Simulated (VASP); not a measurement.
The system is Ba2Br.

```
Ba Br
1.0
     4.72302    0.00000    0.00000
     0.00000    4.72302    0.00000
     0.00000    0.00000    6.48994
Ba Br
2 1
Direct
  0.00000 0.00000 0.00000
  0.50000 0.50000 0.50000
  0.50000 0.50000 0.00000
```

- Program: VASP 6.6.1
- Task: relaxation of cell and atoms
- Functional: PBE
- Potentials or basis: VASP PAW PBE potentials, release 64 (Ba_sv, Br)
- Cutoff: 600 eV
- k mesh: 4 × 4 × 4
- Occupations: gaussian, width 0.1 eV
- Spin: no spin polarisation

At the start: pressure 0.5 GPa; volume 48.26 Å³/atom.

Where does the relaxation end?

Over 3 steps the energy falls by 2.6 meV/atom and the volume is 49.82 Å³/atom (+3.2 %); space group P4/mmm (No. 123, to 0.1 Å) before and after.

Step by step:
```tsv
step	energy change (eV)	largest force (eV/Å)	pressure (GPa)	volume (Å³)
1	0.0000	0.0000	0.52	144.77
2	-0.0071	0.0000	0.14	148.09
3	-0.0077	0.0000	-0.01	149.47
```

Final structure:
```yaml
crystal:
  lattice:
    - [4.76640, 0.00000, 0.00000]
    - [0.00000, 4.76640, 0.00000]
    - [0.00000, 0.00000, 6.57911]
  atoms:
    - { symbol: Ba, position: [0.00000, 0.00000, 0.00000] }
    - { symbol: Ba, position: [0.50000, 0.50000, 0.50000] }
    - { symbol: Br, position: [0.50000, 0.50000, 0.00000] }
```

The PBE cell relaxation behind this (3 atoms in its input) took 60 s (wall time) on one MPI rank of Intel Xeon 6975P-C (Granite Rapids). Command: `mpirun -np 1 vasp_std > vasp.out`. The host was shared with other jobs, which can slow a run.
